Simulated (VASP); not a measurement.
# BaTiO3 (R3m) in VASP: single point with PBE+D3(BJ)

Aim: the single point of BaTiO3 with PBE+D3(BJ).

Program: VASP 6.6.1. These are calculated values, not measurements. Logs are shortened: lines on timing, memory, paths and dates and some standing lists are left out, and cuts for length are marked.

## (1) The cell of the first run

The structure is trigonal, space group R3m (No. 160). The conventional cell has a = 5.673 Å, b = 5.673 Å, c = 6.983 Å, α = 90.00°, β = 90.00°, γ = 120.00°. Within 3.7 Å of Ba (site symmetry 3m) lie 12 O at 2.77 to 2.92 Å and 8 Ti at 3.40 to 3.58 Å. Within 2.5 Å of Ti (site symmetry 3m) lie 6 O at 1.88 to 2.15 Å. O (site symmetry m) has 2 Ti at 1.88 to 2.15 Å within 2.5 Å.

## (2) Single point, PBE+D3(BJ)

INCAR reads:

```
SYSTEM = BaTiO3
PREC = Accurate ; ENCUT = 600
EDIFF = 1E-6 ; ISMEAR = 0
SIGMA = 0.02 ; LREAL = .False.
LASPH = .True. ; NELM = 120
ALGO = Normal ; ISIF = 2
LWAVE = .False. ; LCHARG = .False.
GGA = PE ; IVDW = 12
NBANDS = 28 ; GGA_COMPAT = .False.
```

KPOINTS reads:

```
Automatic mesh
0
Gamma
  9 9 9
  0 0 0
```

POSCAR reads:

```
BaTiO3
1.0
    2.8366696536      1.6377519881      2.3276455761
   -2.8366696536      1.6377519881      2.3276455761
    0.0000000000     -3.2755039762      2.3276455761
Ba Ti O
1 1 3
Direct
   -0.0031688312     -0.0031688312     -0.0031688312
    0.4842299901      0.4842299901      0.4842299901
    0.5101760462      0.5101760462      0.0177867488
    0.0177867488      0.5101760462      0.5101760462
    0.5101760462      0.0177867488      0.5101760462
```

Potentials or basis: VASP PAW PBE potentials, release 64 (Ba_sv, Ti_sv, O).

On the command line:

```sh
$ cat potpaw_PBE.64/Ba_sv/POTCAR potpaw_PBE.64/Ti_sv/POTCAR potpaw_PBE.64/O/POTCAR > POTCAR
$ mpirun -np 1 vasp_std > vasp.out
```

OUTCAR:

```text
SYSTEM = BaTiO3
   PREC = Accurate
   ENCUT = 600
   EDIFF = 1E-6
   ISMEAR = 0
   LREAL = .False.
   LASPH = .True.
   NELM = 120
   ISIF = 2
   GGA = PE
   IVDW = 12
 IVDW          = 12

 ion  position               nearest neighbor table
   1  0.997  0.997  0.997-   3 2.77   4 2.77   5 2.77   4 2.84   5 2.84   5 2.84   4 2.84   3 2.84
                             3 2.84   3 2.92   4 2.92   5 2.92   2 3.40   2 3.45   2 3.45   2 3.45
   2  0.484  0.484  0.484-   3 1.88   4 1.88   5 1.88   3 2.15   4 2.15   5 2.15   1 3.40   1 3.45
                             1 3.45   1 3.45   1 3.51   1 3.51   1 3.51   1 3.58
   3  0.510  0.510  0.018-   2 1.88   2 2.15   1 2.77   1 2.84   1 2.84   1 2.92
   4  0.018  0.510  0.510-   2 1.88   2 2.15   1 2.77   1 2.84   1 2.84   1 2.92
   5  0.510  0.018  0.510-   2 1.88   2 2.15   1 2.77   1 2.84   1 2.84   1 2.92

  LATTYP: Found a trigonal (rhomboedric) cell.
 ALAT       =     4.0183155956
 COS(alpha) =     0.0033115279

  Lattice vectors:

 A1 = (   2.8366696536,   1.6377519881,   2.3276455761)
 A2 = (  -2.8366696536,   1.6377519881,   2.3276455761)
 A3 = (   0.0000000000,  -3.2755039762,   2.3276455761)

Analysis of symmetry for initial positions (statically):
=====================================================================
 Subroutine PRICEL returns:
 Original cell was already a primitive cell.

 Routine SETGRP: Setting up the symmetry group for a
 trigonal (rhombohedral) supercell.

 Subroutine GETGRP returns: Found  6 space group operations
 (whereof  6 operations were pure point group operations)
 out of a pool of 12 trial point group operations.

The static configuration has the point symmetry C_3v.

Analysis of symmetry for dynamics (positions and initial velocities):
=====================================================================
 Subroutine PRICEL returns:
 Original cell was already a primitive cell.

 Routine SETGRP: Setting up the symmetry group for a
 trigonal (rhombohedral) supercell.

 Subroutine GETGRP returns: Found  6 space group operations
 (whereof  6 operations were pure point group operations)
 out of a pool of 12 trial point group operations.

The dynamic configuration has the point symmetry C_3v.

 Subroutine INISYM returns: Found  6 space group operations
 (whereof  6 operations are pure point group operations),
 and found     1 'primitive' translations

----------------------------------------------------------------------------------------

                                     Primitive cell

  volume of cell :      64.8821

  direct lattice vectors                    reciprocal lattice vectors
     2.836669654  1.637751988  2.327645576     0.176263034  0.101765510  0.143206224
    -2.836669654  1.637751988  2.327645576    -0.176263034  0.101765510  0.143206224
     0.000000000 -3.275503976  2.327645576     0.000000000 -0.203531020  0.143206224

  length of vectors
     4.018315596  4.018315596  4.018315596     0.248863213  0.248863213  0.248863213

  position of ions in fractional coordinates (direct lattice)
     0.996831169  0.996831169  0.996831169
     0.484229990  0.484229990  0.484229990
     0.510176046  0.510176046  0.017786749
     0.017786749  0.510176046  0.510176046
     0.510176046  0.017786749  0.510176046

  ion indices of the primitive-cell ions
   primitive index   ion index
                 1           1
                 2           2
                 3           3
                 4           4
                 5           5

----------------------------------------------------------------------------------------

 KPOINTS: Automatic mesh

Automatic generation of k-mesh.
 Grid dimensions read from file:
 generate k-points for:    9    9    9

 Generating k-lattice:

  Cartesian coordinates                     Fractional coordinates (reciprocal lattice)
     0.019584782  0.011307279  0.015911803     0.111111111  0.000000000  0.000000000
    -0.019584782  0.011307279  0.015911803     0.000000000  0.111111111  0.000000000
     0.000000000 -0.022614558  0.015911803     0.000000000  0.000000000  0.111111111

  Length of vectors
     0.027651468  0.027651468  0.027651468

  Shift w.r.t. Gamma in fractional coordinates (k-lattice)
     0.000000000  0.000000000  0.000000000

 Subroutine IBZKPT returns following result:
 ===========================================

 Found     85 irreducible k-points:

 Following reciprocal coordinates:
            Coordinates               Weight
  0.000000  0.000000  0.000000      1.000000
  0.111111 -0.000000 -0.000000      6.000000
  0.222222 -0.000000 -0.000000      6.000000
  0.333333 -0.000000 -0.000000      6.000000
  0.444444 -0.000000 -0.000000      6.000000
  0.111111  0.111111 -0.000000      6.000000
[... 16 lines left out ...]
 -0.333333  0.333333  0.000000      6.000000
  0.444444  0.444444  0.000000      6.000000
 [... further k-points ...]
   k-points           NKPTS =     85   k-points in BZ     NKDIM =     85   number of bands    NBANDS=     28
   number of dos      NEDOS =    301   number of ions     NIONS =      5
   total plane-waves  NPLWV =  32768
   dimension x,y,z NGX =    32 NGY =   32 NGZ =   32
   dimension x,y,z NGXF=    64 NGYF=   64 NGZF=   64
   ions per type =               1   1   3
   NGX,Y,Z   is equivalent  to a cutoff of  13.24, 13.24, 13.24 a.u.
   NGXF,Y,Z  is equivalent  to a cutoff of  26.48, 26.48, 26.48 a.u.
 SYSTEM =  BaTiO3
   PREC   = accura    normal or accurate (medium, high low for compatibility)
   ISTART =      0    job   : 0-new  1-cont  2-samecut
   ICHARG =      2    charge: 1-file 2-atom 10-const
   ISPIN  =      1    spin polarized calculation?
   LNONCOLLINEAR =      F non collinear calculations
   LSORBIT =      F    spin-orbit coupling
   LASPH  =      T    aspherical Exc in radial PAW
   ENCUT  =  600.0 eV  44.10 Ry    6.64 a.u.   8.03  8.03  8.03*2*pi/ulx,y,z
   NELM   =    120;   NELMIN=  2; NELMDL= -5     # of ELM steps
   EDIFF  = 0.1E-05   stopping-criterion for ELM
   LREAL  =      F    real-space projection
   EDIFFG = 0.1E-04   stopping-criterion for IOM
   NSW    =      0    number of steps for IOM
   IBRION =     -1    ionic relax: 0-MD 1-quasi-New 2-CG
   NFREE  =      0    steps in history (QN), initial steepest desc. (CG)
   ISIF   =      2    stress and relaxation
   ISYM   =      2    0-nonsym 1-usesym 2-fastsym
   POTIM  = 0.5000    time-step for ionic-motion
   TEBEG  =    0.0;   TEEND  =   0.0 temperature during run
   PSTRESS=    0.0 pullay stress
   NELECT =      40.0000    total number of electrons
   NUPDOWN=      -1.0000    fix difference up-down
   EMIN   =  10.00;   EMAX   =-10.00  energy-range for DOS
   EFERMI =   0.00;   METHOD = LEGACY
   ISMEAR =     0;   SIGMA  =   0.02  broadening in eV -4-tet -1-fermi 0-gaus
   EFERMI_NEDOS =   21; number of points for ismear=-14 and -15
   IALGO  =     38    algorithm
   IMIX   =      4    mixing-type and parameters
     AMIX     =   0.40;   BMIX     =  1.00
     AMIX_MAG =   1.60;   BMIX_MAG =  1.00
  volume/ion in A,a.u.               =      12.98        87.57
  Fermi-wavevector in a.u.,A,eV,Ry     =   1.393327  2.633007 26.413821  1.941361
  Thomas-Fermi vector in A             =   2.516984
   LORBIT       =      0    0 simple, 1 ext, 2 COOP (PROOUT), +10 PAW based schemes
   GGA     = PE    functional components
   LHFCALC =     F    Hartree Fock is set to
   AEXX    =    0.0000 exact exchange contribution
   IVDW    =    12    specifies the selected vdW correction
   LEPSILON=     F    determine dielectric tensor
   LRPA    =     F    only Hartree local field effects (RPA)
 non-spin polarized calculation
 Gauss-broadening in eV      SIGMA  =   0.02
  energy-cutoff  :      600.00
  volume of cell :       64.88
 maximum number of plane-waves:      2214
   NGX = 17   NGY = 17   NGZ = 17

 number of electron      39.9999997 magnetization

 Free energy of the ion-electron system (eV)
  ---------------------------------------------------
  ext. energy  EPLUGINS =         0.00000000
  ---------------------------------------------------
  free energy    TOTEN  =       -40.02447197 eV

  energy without entropy =      -40.02447197  energy(sigma->0) =      -40.02447197

 E-fermi :   3.7464     XC(G=0): -11.1785

 val. band max:        3.6463931341   @ k =   0.4444   0.4444   0.4444
 cond. band min:       6.0738846181   @ k =   0.0000   0.0000   0.0000
 fundamental gap:      2.4274914840
 Fermi energy:         3.7463936960

 k-point     1 :       0.0000    0.0000    0.0000
  band No.  band energies     occupation
      1     -52.6414      2.00000
      2     -28.8923      2.00000
      3     -28.8923      2.00000
      4     -28.8917      2.00000
      5     -21.1407      2.00000
      6     -13.1204      2.00000
[... 20 lines left out ...]
     27       8.7580      0.00000
     28      10.9285      0.00000

 k-point     2 :       0.1111   -0.0000   -0.0000
  band No.  band energies     occupation
      1     -52.6413      2.00000
      2     -28.8981      2.00000
      3     -28.8921      2.00000
      4     -28.8916      2.00000
      5     -21.1279      2.00000
      6     -13.1247      2.00000
[... 20 lines left out ...]
     27       8.9954      0.00000
     28      11.2238      0.00000

 k-point     3 :       0.2222   -0.0000   -0.0000
  band No.  band energies     occupation
      1     -52.6410      2.00000
      2     -28.9131      2.00000
      3     -28.8915      2.00000
      4     -28.8911      2.00000
      5     -21.0952      2.00000
      6     -13.1662      2.00000
[... 20 lines left out ...]
     27       9.6393      0.00000
     28      12.0317      0.00000

 k-point     4 :       0.3333   -0.0000   -0.0000
  band No.  band energies     occupation
      1     -52.6407      2.00000
      2     -28.9300      2.00000
      3     -28.8909      2.00000
      4     -28.8904      2.00000
      5     -21.0574      2.00000
      6     -13.2514      2.00000
[... 20 lines left out ...]
     27      10.4854      0.00000
     28      11.9807      0.00000

 k-point     5 :       0.4444   -0.0000   -0.0000
  band No.  band energies     occupation
      1     -52.6405      2.00000
      2     -28.9410      2.00000
      3     -28.8905      2.00000
      4     -28.8900      2.00000
      5     -21.0323      2.00000
      6     -13.3192      2.00000
[... 20 lines left out ...]
     27      11.1377      0.00000
     28      11.9131      0.00000

 k-point     6 :       0.1111    0.1111   -0.0000
  band No.  band energies     occupation
      1     -52.6412      2.00000
      2     -28.8979      2.00000
      3     -28.8978      2.00000
      4     -28.8916      2.00000
      5     -21.1158      2.00000
      6     -13.1201      2.00000
[... 463 lines left out ...]
      5     -20.9777      2.00000
      6     -12.9393      2.00000
[... 20 lines left out ...]
     27      11.8731      0.00000
     28      13.0043      0.00000

 k-point    22 :      -0.4444    0.3333    0.0000
  band No.  band energies     occupation
      1     -52.6398      2.00000
      2     -28.9385      2.00000
      3     -28.9270      2.00000
      4     -28.8888      2.00000
      5     -20.9775      2.00000
      6     -12.9402      2.00000
[... 20 lines left out ...]
     27      11.8801      0.00000
     28      13.0375      0.00000

 k-point    23 :      -0.3333    0.3333    0.0000
  band No.  band energies     occupation
      1     -52.6400      2.00000
      2     -28.9289      2.00000
      3     -28.9265      2.00000
      4     -28.8892      2.00000
      5     -20.9957      2.00000
      6     -12.9910      2.00000
[... 20 lines left out ...]
     27      12.0062      0.00000
     28      12.3825      0.00000

 k-point    24 :       0.4444    0.4444    0.0000
  band No.  band energies     occupation
      1     -52.6396      2.00000
      2     -28.9380      2.00000
      3     -28.9374      2.00000
      4     -28.8884      2.00000
      5     -20.9614      2.00000
      6     -12.8055      2.00000
[... 20 lines left out ...]
     27      11.7872      0.00000
     28      13.3994      0.00000

 [... further k-points ...]

------------------------ aborting loop because EDIFF is reached ----------------------------------------

 Edisp (eV)   -1.30911

 E8    (eV) :    -0.5953

  FORCE on cell =-STRESS in cart. coord.  units (eV):
  Direction    XX          YY          ZZ          XY          YZ          ZX
  --------------------------------------------------------------------------------------
  -------------------------------------------------------------------------------------
  Total       0.63384     0.63384     0.60697     0.00000    -0.00000     0.00000
  in kB      15.65174    15.65174    14.98828     0.00000    -0.00000     0.00000
  external pressure =       15.43 kB  Pullay stress =        0.00 kB

 VOLUME and BASIS-vectors are now :
 -----------------------------------------------------------------------------
  energy-cutoff  :      600.00
  volume of cell :       64.88
      direct lattice vectors                 reciprocal lattice vectors
     2.836669654  1.637751988  2.327645576     0.176263034  0.101765510  0.143206224
    -2.836669654  1.637751988  2.327645576    -0.176263034  0.101765510  0.143206224
     0.000000000 -3.275503976  2.327645576     0.000000000 -0.203531020  0.143206224

 POSITION                                       TOTAL-FORCE (eV/Angst)
 -----------------------------------------------------------------------------------
      0.00000      0.00000      6.96081        -0.000000      0.000000      0.037365
      0.00000      0.00000      3.38135        -0.000000      0.000000      0.068424
      0.00000      1.61282      2.41642        -0.000000      0.024725     -0.035263
     -1.39675     -0.80641      2.41642        -0.021413     -0.012363     -0.035263
      1.39675     -0.80641      2.41642         0.021413     -0.012363     -0.035263
 -----------------------------------------------------------------------------------
    total drift:                                0.000000     -0.000000     -0.000354

  FREE ENERGIE OF THE ION-ELECTRON SYSTEM (eV)
  ---------------------------------------------------
  free  energy   TOTEN  =       -41.3335781873 eV

  energy  without entropy=      -41.3335781873  energy(sigma->0) =      -41.33357819
```

Wall time 2.3 min (1 thread of Oxide Virtual Turin-like, shared host); peak memory 0.29 GiB.

What came out:

```
Free energy                : -41.3336 eV
Pressure                   : 1.5 GPa
Largest force              : 0.068 eV/Å
Band gap on the k mesh     : 2.43 eV (least direct gap 2.82 eV)
Dispersion energy per atom : -0.262 eV
```

Forces in eV/Å, atoms in the order of the input:
```
Ba   0.000  0.000  0.037
Ti   0.000  0.000  0.068
O    0.000  0.025 -0.035
O   -0.021 -0.012 -0.035
O    0.021 -0.012 -0.035
```

Caveat: spin-orbit coupling is left out, which moves the levels of the heavy elements.
